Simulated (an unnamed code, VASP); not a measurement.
# B in VASP and in the unnamed code

File INCAR:

```
PREC = Accurate ; ENCUT = 600
EDIFF = 1E-6 ; ISMEAR = 0
SIGMA = 0.1 ; LREAL = False
LASPH = True ; NELM = 100
ALGO = Normal ; ISIF = 3
LWAVE = False ; LCHARG = False
GGA = PE ; IBRION = 2
NSW = 90 ; EDIFFG = -0.04
```

KPOINTS

```
regular mesh
0
Gamma
  4 4 4
```

The input POSCAR:

```
B
1.0
    3.8397621299      0.0000000000      0.0000000000
    0.0000000000      3.8397621299      0.0000000000
    0.0000000000      0.0000000000      3.8397621299
B
8
Direct
    0.5000000000      0.5000000000      0.5000000000
    0.0000000000      0.0000000000      0.0000000000
    0.2500000000      0.0000000000      0.5000000000
    0.5000000000      0.2500000000      0.0000000000
    0.5000000000      0.7500000000      0.0000000000
    0.7500000000      0.0000000000      0.5000000000
    0.0000000000      0.5000000000      0.7500000000
    0.0000000000      0.5000000000      0.2500000000
```

Input for the unnamed code:

```yaml
crystal:
  lattice:
    - [3.8397621299, 0.0, 0.0]
    - [0.0, 3.8397621299, 0.0]
    - [0.0, 0.0, 3.8397621299]
  atoms:
    - { symbol: B, position: [0.5, 0.5, 0.5] }
    - { symbol: B, position: [0.0, 0.0, 0.0] }
    - { symbol: B, position: [0.25, 0.0, 0.5] }
    - { symbol: B, position: [0.5, 0.25, 0.0] }
    - { symbol: B, position: [0.5, 0.75, 0.0] }
    - { symbol: B, position: [0.75, 0.0, 0.5] }
    - { symbol: B, position: [0.0, 0.5, 0.75] }
    - { symbol: B, position: [0.0, 0.5, 0.25] }
basis:
  ecutwfc: 420
kpoints:
  mp_grid: { grid: [4, 4, 4] }
hamiltonian:
  xc: pbe
scf:
  occupations: { method: gaussian, width: 0.1 }
  lower_state_search: "off"
output:
  forces: true
  stress: true
  eigenvalues: true
relax:
  adjacent_minimum: "off"
  f_tol: 0.04
  max_steps: 70
  cell: { stress_tol: 0.4 }
```

Alike in both runs: task relaxation of cell and atoms; functional PBE; k mesh 4 × 4 × 4; occupations gaussian, width 0.1 eV; no spin polarisation.

```csv
,VASP,unnamed code
version,VASP 6.6.1,unnamed code
potentials or method,"VASP PAW PBE potentials, release 64 (B)","scalar-relativistic, plane waves, PAW"
plane-wave cutoff (eV),600,420
valence electrons in the cell,24,24
```

VASP gave:

| Property | Result |
| --- | --- |
| gap on the k mesh at the Fermi level, each at its own relaxed structure (eV) | none |
| relaxed volume (Å³/atom) | 6.17 |
| relaxed length of the cell vector where the two differ most in proportion (Å) | 3.669 |

Task: Estimate the unnamed code's values.

Result: gap on the k mesh at the Fermi level, each at its own relaxed structure (eV): none; relaxed volume (Å³/atom): 6.18; relaxed length of the cell vector where the two differ most in proportion (Å): 3.671.

A gap of «none» marks a metal or a gap that the smearing closes.

The k mesh is coarse, so the values compare programs but aren't converged.
